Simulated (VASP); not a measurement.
# Na (Im-3m) in VASP: notebook

Na is run at these levels: LDA; tasks: single point, relaxation of cell and atoms.

Everything below comes from runs of VASP 6.6.1. Logs are shortened: lines on timing, memory, paths and dates and some standing lists are left out, and cuts for length are marked.

## (1) The cell of the first run

Symmetry: Im-3m, No. 229, cubic system. Conventional cell: a = 4.055 Å, b = 4.055 Å, c = 4.055 Å, α = 90.00°, β = 90.00°, γ = 90.00°. Within 4.6 Å of Na (site symmetry m-3m) lie 14 Na at 3.51 to 4.05 Å.

## (2) Single point, LDA

Input file INCAR:

```
ALGO     = Normal         # electronic algorithm
EDIFF    = 1E-6           # SCF threshold, eV
ENCUT    = 500            # plane-wave cutoff, eV
GGA_COMPAT= False        
ISIF     = 2              # what is computed and relaxed
ISMEAR   = 0              # smearing method
LASPH    = True           # aspherical terms in the spheres
LCHARG   = False          # write CHGCAR
LREAL    = False          # projectors in reciprocal space
LWAVE    = False          # write WAVECAR
NBANDS   = 10             # bands
NELM     = 120            # most SCF steps
PREC     = Accurate       # precision mode
SIGMA    = 0.1            # smearing width, eV
```

Input file KPOINTS:

```
k-points
0
Gamma
  12 12 12
```

Input file POSCAR:

```
Na
1.0
   -2.0274693444      2.0274693444      2.0274693444
    2.0274693444     -2.0274693444      2.0274693444
    2.0274693444      2.0274693444     -2.0274693444
Na
1
Direct
    0.0000000000      0.0000000000      0.0000000000
```

Potentials or basis: VASP PAW LDA potentials, release 64 (Na_pv).

Started as:

```sh
cat potpaw_LDA.64/Na_pv/POTCAR > POTCAR
mpirun -np 1 vasp_std > vasp.out
```

OUTCAR:

```text
EDIFF = 1E-6
   ENCUT = 500
   ISIF = 2
   ISMEAR = 0
   LASPH = True
   LREAL = False
   NELM = 120
   PREC = Accurate

 ion  position               nearest neighbor table
   1  0.000  0.000  0.000-

  LATTYP: Found a body centered cubic cell.
 ALAT       =     4.0549386888

  Lattice vectors:

 A1 = (  -2.0274693444,   2.0274693444,   2.0274693444)
 A2 = (   2.0274693444,  -2.0274693444,   2.0274693444)
 A3 = (   2.0274693444,   2.0274693444,  -2.0274693444)

Analysis of symmetry for initial positions (statically):
=====================================================================
 Subroutine PRICEL returns:
 Original cell was already a primitive cell.

 Routine SETGRP: Setting up the symmetry group for a
 body centered cubic supercell.

 Subroutine GETGRP returns: Found 48 space group operations
 (whereof 48 operations were pure point group operations)
 out of a pool of 48 trial point group operations.

The static configuration has the point symmetry O_h .

Analysis of symmetry for dynamics (positions and initial velocities):
=====================================================================
 Subroutine PRICEL returns:
 Original cell was already a primitive cell.

 Routine SETGRP: Setting up the symmetry group for a
 body centered cubic supercell.

 Subroutine GETGRP returns: Found 48 space group operations
 (whereof 48 operations were pure point group operations)
 out of a pool of 48 trial point group operations.

The dynamic configuration has the point symmetry O_h .

 Subroutine INISYM returns: Found 48 space group operations
 (whereof 48 operations are pure point group operations),
 and found     1 'primitive' translations

----------------------------------------------------------------------------------------

                                     Primitive cell

  volume of cell :      33.3367

  direct lattice vectors                    reciprocal lattice vectors
    -2.027469344  2.027469344  2.027469344     0.000000000  0.246612853  0.246612853
     2.027469344 -2.027469344  2.027469344     0.246612853  0.000000000  0.246612853
     2.027469344  2.027469344 -2.027469344     0.246612853  0.246612853  0.000000000

  length of vectors
     3.511679915  3.511679915  3.511679915     0.348763242  0.348763242  0.348763242

  position of ions in fractional coordinates (direct lattice)
     0.000000000  0.000000000  0.000000000

  ion indices of the primitive-cell ions
   primitive index   ion index
                 1           1

----------------------------------------------------------------------------------------

 KPOINTS: k-points

Automatic generation of k-mesh.
 Grid dimensions read from file:
 generate k-points for:   12   12   12

 Generating k-lattice:

  Cartesian coordinates                     Fractional coordinates (reciprocal lattice)
     0.000000000  0.020551071  0.020551071     0.083333333  0.000000000  0.000000000
     0.020551071  0.000000000  0.020551071     0.000000000  0.083333333  0.000000000
     0.020551071  0.020551071  0.000000000     0.000000000  0.000000000  0.083333333

  Length of vectors
     0.029063603  0.029063603  0.029063603

  Shift w.r.t. Gamma in fractional coordinates (k-lattice)
     0.000000000  0.000000000  0.000000000

 Subroutine IBZKPT returns following result:
 ===========================================

 Found     72 irreducible k-points:

 Following reciprocal coordinates:
            Coordinates               Weight
  0.000000  0.000000  0.000000      1.000000
  0.083333  0.000000  0.000000     12.000000
  0.166667  0.000000  0.000000     12.000000
  0.250000  0.000000  0.000000     12.000000
  0.333333  0.000000  0.000000     12.000000
  0.416667  0.000000  0.000000     12.000000
[... 16 lines left out ...]
  0.333333  0.083333  0.083333     24.000000
  0.416667  0.083333  0.083333     12.000000
 [... further k-points ...]
   k-points           NKPTS =     72   k-points in BZ     NKDIM =     72   number of bands    NBANDS=     10
   number of dos      NEDOS =    301   number of ions     NIONS =      1
   total plane-waves  NPLWV =  21952
   dimension x,y,z NGX =    28 NGY =   28 NGZ =   28
   dimension x,y,z NGXF=    56 NGYF=   56 NGZF=   56
   ions per type =               1
   NGX,Y,Z   is equivalent  to a cutoff of  13.26, 13.26, 13.26 a.u.
   NGXF,Y,Z  is equivalent  to a cutoff of  26.51, 26.51, 26.51 a.u.
 SYSTEM =  unknown system
   PREC   = accura    normal or accurate (medium, high low for compatibility)
   ISTART =      0    job   : 0-new  1-cont  2-samecut
   ICHARG =      2    charge: 1-file 2-atom 10-const
   ISPIN  =      1    spin polarized calculation?
   LNONCOLLINEAR =      F non collinear calculations
   LSORBIT =      F    spin-orbit coupling
   LASPH  =      T    aspherical Exc in radial PAW
   ENCUT  =  500.0 eV  36.75 Ry    6.06 a.u.   6.40  6.40  6.40*2*pi/ulx,y,z
   NELM   =    120;   NELMIN=  2; NELMDL= -5     # of ELM steps
   EDIFF  = 0.1E-05   stopping-criterion for ELM
   LREAL  =      F    real-space projection
   EDIFFG = 0.1E-04   stopping-criterion for IOM
   NSW    =      0    number of steps for IOM
   IBRION =     -1    ionic relax: 0-MD 1-quasi-New 2-CG
   NFREE  =      0    steps in history (QN), initial steepest desc. (CG)
   ISIF   =      2    stress and relaxation
   ISYM   =      2    0-nonsym 1-usesym 2-fastsym
   POTIM  = 0.5000    time-step for ionic-motion
   TEBEG  =    0.0;   TEEND  =   0.0 temperature during run
   PSTRESS=    0.0 pullay stress
   NELECT =       7.0000    total number of electrons
   NUPDOWN=      -1.0000    fix difference up-down
   EMIN   =  10.00;   EMAX   =-10.00  energy-range for DOS
   EFERMI =   0.00;   METHOD = LEGACY
   ISMEAR =     0;   SIGMA  =   0.10  broadening in eV -4-tet -1-fermi 0-gaus
   EFERMI_NEDOS =   21; number of points for ismear=-14 and -15
   IALGO  =     38    algorithm
   IMIX   =      4    mixing-type and parameters
     AMIX     =   0.40;   BMIX     =  1.00
     AMIX_MAG =   1.60;   BMIX_MAG =  1.00
  volume/ion in A,a.u.               =      33.34       224.97
  Fermi-wavevector in a.u.,A,eV,Ry     =   0.973046  1.838790 12.882239  0.946818
  Thomas-Fermi vector in A             =   2.103393
   LORBIT       =      0    0 simple, 1 ext, 2 COOP (PROOUT), +10 PAW based schemes
   GGA     = CA    functional components
   LHFCALC =     F    Hartree Fock is set to
   AEXX    =    0.0000 exact exchange contribution
   IVDW    =     0    specifies the selected vdW correction
   LEPSILON=     F    determine dielectric tensor
   LRPA    =     F    only Hartree local field effects (RPA)
 non-spin polarized calculation
 Gauss-broadening in eV      SIGMA  =   0.10
  energy-cutoff  :      500.00
  volume of cell :       33.34
 maximum number of plane-waves:       887
 NGX is ok and might be reduce to    28

 number of electron       7.0000010 magnetization

 Free energy of the ion-electron system (eV)
  ---------------------------------------------------
  ext. energy  EPLUGINS =         0.00000000
  ---------------------------------------------------
  free energy    TOTEN  =        -1.45313596 eV

  energy without entropy =       -1.44955704  energy(sigma->0) =       -1.45134650

 E-fermi :   0.4312     XC(G=0):  -7.0330

 val. band max:        0.3946415910   @ k =  -0.3333   0.4167   0.1667
 cond. band min:       0.5141263423   @ k =   0.3333   0.1667   0.0000
 fundamental gap:      0.1194847513
 Fermi energy:         0.4311938924

 k-point     1 :       0.0000    0.0000    0.0000
  band No.  band energies     occupation
      1     -24.3926      2.00000
      2     -24.3926      2.00000
      3     -24.3926      2.00000
      4      -3.0415      2.00000
      5      12.8032      0.00000
      6      12.8032      0.00000
      7      12.8032      0.00000
      8      13.9775      0.00000
      9      13.9775      0.00000
     10      14.6852      0.00000

 k-point     2 :       0.0833    0.0000    0.0000
  band No.  band energies     occupation
      1     -24.3961      2.00000
      2     -24.3937      2.00000
      3     -24.3926      2.00000
      4      -2.9095      2.00000
      5      11.3027      0.00000
      6      12.0810      0.00000
      7      12.3766      0.00000
      8      13.0927      0.00000
      9      13.3652      0.00000
     10      15.0097      0.00000

 k-point     3 :       0.1667    0.0000    0.0000
  band No.  band energies     occupation
      1     -24.4060      2.00000
      2     -24.3970      2.00000
      3     -24.3926      2.00000
      4      -2.5160      2.00000
      5       9.0156      0.00000
      6      11.0632      0.00000
      7      11.6680      0.00000
      8      12.1184      0.00000
      9      13.0010      0.00000
     10      15.1556      0.00000

 k-point     4 :       0.2500    0.0000    0.0000
  band No.  band energies     occupation
      1     -24.4193      2.00000
      2     -24.4014      2.00000
      3     -24.3926      2.00000
      4      -1.8676      2.00000
      5       6.8558      0.00000
      6      10.2190      0.00000
      7      11.0514      0.00000
      8      11.3515      0.00000
      9      12.4840      0.00000
     10      15.7045      0.00000

 k-point     5 :       0.3333    0.0000    0.0000
  band No.  band energies     occupation
      1     -24.4324      2.00000
      2     -24.4057      2.00000
      3     -24.3926      2.00000
      4      -0.9746      2.00000
      5       4.8831      0.00000
      6       9.6049      0.00000
      7      10.5988      0.00000
      8      10.8044      0.00000
      9      11.9924      0.00000
     10      16.3945      0.00000

 k-point     6 :       0.4167    0.0000    0.0000
  band No.  band energies     occupation
      1     -24.4420      2.00000
      2     -24.4090      2.00000
      3     -24.3926      2.00000
      4       0.1471      1.99994
      5       3.1155      0.00000
      6       9.2339      0.00000
      7      10.3253      0.00000
      8      10.4771      0.00000
      9      11.6581      0.00000
     10      17.1093      0.00000
[... 183 lines left out ...]
 k-point    21 :       0.1667    0.0833    0.0833
  band No.  band energies     occupation
      1     -24.4233      2.00000
      2     -24.3999      2.00000
      3     -24.3954      2.00000
      4      -1.6107      2.00000
      5       6.9909      0.00000
      6       8.1191      0.00000
      7       9.3848      0.00000
      8      13.8782      0.00000
      9      14.2798      0.00000
     10      15.9675      0.00000

 k-point    22 :       0.2500    0.0833    0.0833
  band No.  band energies     occupation
      1     -24.4329      2.00000
      2     -24.4057      2.00000
      3     -24.3957      2.00000
      4      -0.7227      2.00000
      5       5.0813      0.00000
      6       7.5272      0.00000
      7       8.7895      0.00000
      8      13.3601      0.00000
      9      14.0629      0.00000
     10      16.5918      0.00000

 k-point    23 :       0.3333    0.0833    0.0833
  band No.  band energies     occupation
      1     -24.4395      2.00000
      2     -24.4104      2.00000
      3     -24.3959      2.00000
      4       0.3919      1.42129
      5       3.3416      0.00000
      6       7.1722      0.00000
      7       8.4351      0.00000
      8      13.0286      0.00000
      9      13.8456      0.00000
     10      17.3136      0.00000

 k-point    24 :       0.4167    0.0833    0.0833
  band No.  band energies     occupation
      1     -24.4418      2.00000
      2     -24.4122      2.00000
      3     -24.3959      2.00000
      4       1.5063      0.00000
      5       2.0179      0.00000
      6       7.0539      0.00000
      7       8.3167      0.00000
      8      12.9165      0.00000
      9      13.7635      0.00000
     10      17.7515      0.00000

 [... further k-points ...]

------------------------ aborting loop because EDIFF is reached ----------------------------------------

  FORCE on cell =-STRESS in cart. coord.  units (eV):
  Direction    XX          YY          ZZ          XY          YZ          ZX
  --------------------------------------------------------------------------------------
  -------------------------------------------------------------------------------------
  Total       -0.0118756     -0.0118756     -0.0118756     -0.0000000     -0.0000000      0.0000000
  in kB       -0.5707461     -0.5707461     -0.5707461     -0.0000000     -0.0000000      0.0000000
  external PRESSURE =      -0.5707461 kB  Pullay stress =       0.0000000 kB

 VOLUME and BASIS-vectors are now :
 -----------------------------------------------------------------------------
  energy-cutoff  :      500.00
  volume of cell :       33.34
      direct lattice vectors                 reciprocal lattice vectors
    -2.027469344  2.027469344  2.027469344     0.000000000  0.246612853  0.246612853
     2.027469344 -2.027469344  2.027469344     0.246612853  0.000000000  0.246612853
     2.027469344  2.027469344 -2.027469344     0.246612853  0.246612853  0.000000000

 POSITION                                       TOTAL-FORCE (eV/Angst)
 -----------------------------------------------------------------------------------
      0.00000      0.00000      0.00000        -0.000000      0.000000     -0.000000
 -----------------------------------------------------------------------------------
    total drift:                               -0.000000     -0.000000     -0.000000

  FREE ENERGIE OF THE ION-ELECTRON SYSTEM (eV)
  ---------------------------------------------------
  free  energy   TOTEN  =        -1.4531359575 eV

  energy  without entropy=       -1.4495570395  energy(sigma->0) =       -1.45134650
```

Run time: 14 s. Hardware: 1 thread of Intel Xeon (Emerald Rapids), shared host; peak memory 0.14 GiB.

Results:

* Free energy: -1.4531 eV
* Pressure: -0.1 GPa
* Band gap on the k mesh: zero (an odd number of electrons rules out a gap without spin polarisation)

Levels at points of the mesh, in eV from the Fermi level:
| k point | band 1 | band 2 | band 3 | band 4 | band 5 | band 6 | band 7 |
| --- | --- | --- | --- | --- | --- | --- | --- |
| (0.00, 0.00, 0.00) | -24.82 | -24.82 | -24.82 | -3.47 | 12.37 | 12.37 | 12.37 |
| (0.50, 0.00, 0.00) | -24.88 | -24.84 | -24.82 | 0.85 | 1.34 | 8.68 | 9.80 |
| (0.50, 0.50, 0.50) | -24.86 | -24.86 | -24.86 | 4.79 | 4.79 | 5.26 | 5.26 |

[end of part 1 of 2]

The gap in the log of VASP goes by the Fermi energy; the results here count the filled bands.